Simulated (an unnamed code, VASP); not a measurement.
One calculation of AlNi5, two programs

File INCAR:

```
SYSTEM = AlNi5
PREC = Accurate ; ENCUT = 600
EDIFF = 1E-6 ; ISMEAR = 0
SIGMA = 0.1 ; LREAL = .FALSE.
LASPH = .TRUE. ; NELM = 150
ALGO = Normal ; ISIF = 3
LWAVE = .FALSE. ; LCHARG = .FALSE.
ISPIN = 2 ; MAGMOM = 0 -0.53 -0.53 -0.53 -0.53 -0.53
LORBIT = 11 ; LMAXMIX = 4
GGA = PE ; IBRION = 2
NSW = 100 ; EDIFFG = -0.01
KPAR = 4
```

File KPOINTS:

```
Automatic mesh
0
G
  18 18 4
  0 0 0
```

The input POSCAR:

```
AlNi5
1.0
    2.5655691091      0.0000000000      0.0000000000
   -1.2827845545      2.2218480236      0.0000000000
    0.0000000000      0.0000000000     11.9854542344
Al Ni
1 5
Direct
    0.0000000000      0.0000000000      0.0000000000
    0.6666666667      0.3333333333      0.6657343259
    0.3333333333      0.6666666667      0.8354415304
    0.6666666667      0.3333333333      0.1645584696
    0.3333333333      0.6666666667      0.3342656741
    0.0000000000      0.0000000000      0.5000000000
```

Input for the unnamed code:

```yaml
crystal:
  lattice:
    - [2.5655691091, 0.0, 0.0]
    - [-1.2827845545, 2.2218480236, 0.0]
    - [0.0, 0.0, 11.9854542344]
  atoms:
    - { symbol: Al, position: [0.0, 0.0, 0.0] }
    - { symbol: Ni, position: [0.6666666667, 0.3333333333, 0.6657343259], spin: -0.53 }
    - { symbol: Ni, position: [0.3333333333, 0.6666666667, 0.8354415304], spin: -0.53 }
    - { symbol: Ni, position: [0.6666666667, 0.3333333333, 0.1645584696], spin: -0.53 }
    - { symbol: Ni, position: [0.3333333333, 0.6666666667, 0.3342656741], spin: -0.53 }
    - { symbol: Ni, position: [0.0, 0.0, 0.5], spin: -0.53 }
basis:
  ecutwfc: 420
kpoints:
  mp_grid: { grid: [18, 18, 4] }
hamiltonian:
  xc: pbe
scf:
  occupations: { method: gaussian, width: 0.1 }
output:
  forces: true
  stress: true
  eigenvalues: true
  populations: true
  write_density: true
  write_potential: true
  elf: true
  volumetric_format: npy
magnetization:
  spin_polarized: true
relax:
  adjacent_minimum: "off"
  f_tol: 0.01
  max_steps: 80
  cell: { stress_tol: 0.05 }
```

Alike in both runs: task relaxation of cell and atoms; functional PBE; k mesh 18 × 18 × 4; occupations gaussian, width 0.1 eV; collinear spin.

```csv
,VASP,unnamed code
version,VASP 6.6.1,unnamed code
potentials or method,"VASP PAW PBE potentials, release 64 (Al, Ni)","scalar-relativistic, plane waves, PAW"
plane-wave cutoff (eV),600,420
valence electrons in the cell,53,93
```

|  | VASP | unnamed code | unnamed code less VASP |
| --- | --- | --- | --- |
| gap on the k mesh at the Fermi level, each at its own relaxed structure (eV) | none | none | - |
| net moment per atom (μB) | 0.34 | 0.35 | +0.008 |
| size of the moment on the site where the two differ most (μB) | 0.66 | 0.70 | +0.039 |
| relaxed volume (Å³/atom) | 11.41 | 11.40 | -0.007 |
| relaxed length of the cell vector where the two differ most in proportion (Å) | 2.571 | 2.570 | -0.0009 |

Site moments also hang on the region over which each program counts them. A gap of «none» marks a metal or a gap that the smearing closes. VASP's potentials hold 53 valence electrons a cell and the unnamed code's 93, so a difference there can come from the potentials and not from the codes.

Cost of the runs:

|  | unnamed code | VASP |
| --- | --- | --- |
| wall time | 105 s | not given |
| run on | 4 threads | 4 cores (one MPI rank each) |
| processor | Arm Neoverse V2 | Intel Xeon Platinum 8488C (Sapphire Rapids) |
| launch command | `dft run input.yaml --threads 4 --pin off --max-ram 8192MiB --backend cpu --events-out ev --progress --plain --runs-dir out` | `mpirun -np 4 vasp_std > vasp.out` |

Each time is that of a single run on a host shared with other jobs, which can slow it. The unnamed code's time covers its whole relaxation, of 4 steps. The unnamed code was a development build. These times show the scale of the cost.
